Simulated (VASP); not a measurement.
Write the native input for VASP 6.6.1 that does the following.

| Quantity | Value |
| --- | --- |
| Task | single point |
| Functional | PBE |
| Potentials or basis | VASP PAW PBE potentials, release 64 (Si, Cl) |
| Cutoff | 500 eV |
| k mesh | 3 × 3 × 4 |
| Occupations | gaussian, width 0.2 eV |
| Spin | no spin polarisation |
| Dipole correction | no |
| Further INCAR settings | ALGO = Normal; EDIFF = 1e-06; NBANDS = 34 |

The structure of Si4Cl lies in POSCAR:

```
Si4Cl
1.0
    7.0239960181      0.0000000000      0.0000000000
    0.0000000000      7.1670108221      0.0000000000
    0.0000000000      0.0000000000      3.8979171645
Si Cl
8 2
Direct
    0.1764852705      0.3211149863      0.0000000000
    0.8235147295      0.6788850137      0.0000000000
    0.6764852705      0.1788850137      0.5000000000
    0.3235147295      0.8211149863      0.5000000000
    0.3237042413      0.1785640493      0.5000000000
    0.6762957587      0.8214359507      0.5000000000
    0.8237042413      0.3214359507      0.0000000000
    0.1762957587      0.6785640493      0.0000000000
    0.0000000000      0.0000000000      0.0000000000
    0.5000000000      0.5000000000      0.5000000000
```

The cell was generated, and may not be a known phase.

One way to write it, as run:

INCAR

```
PREC = Accurate
ENCUT = 500
EDIFF = 1E-6
ISMEAR = 0
SIGMA = 0.2
LREAL = F
LASPH = T
NELM = 120
ALGO = Normal
ISIF = 2
LWAVE = F
LCHARG = F
GGA = PE
NBANDS = 34
GGA_COMPAT = F
```

KPOINTS

```
Automatic mesh
0
Gamma
  3 3 4
```

Potentials or basis: VASP PAW PBE potentials, release 64 (Si, Cl).

The run is started by

```console
$ cat potpaw_PBE.64/Si/POTCAR potpaw_PBE.64/Cl/POTCAR > POTCAR
$ mpirun -np 1 vasp_std > vasp.out
```

It gave:

The pressure is -0.1 GPa and the largest force is 0.018 eV/Å. The band gap on the k mesh is zero (bands 23 and 24 overlap by 1.83 eV).

Caveat: the k points lie up to 0.40 Å⁻¹ apart, too coarse for converged energies and pressures of a metal.

Run time: 61 s on 1 thread of Intel(R) Xeon(R) Processor (Emerald Rapids), with other jobs on the host, peak memory 0.28 GiB.
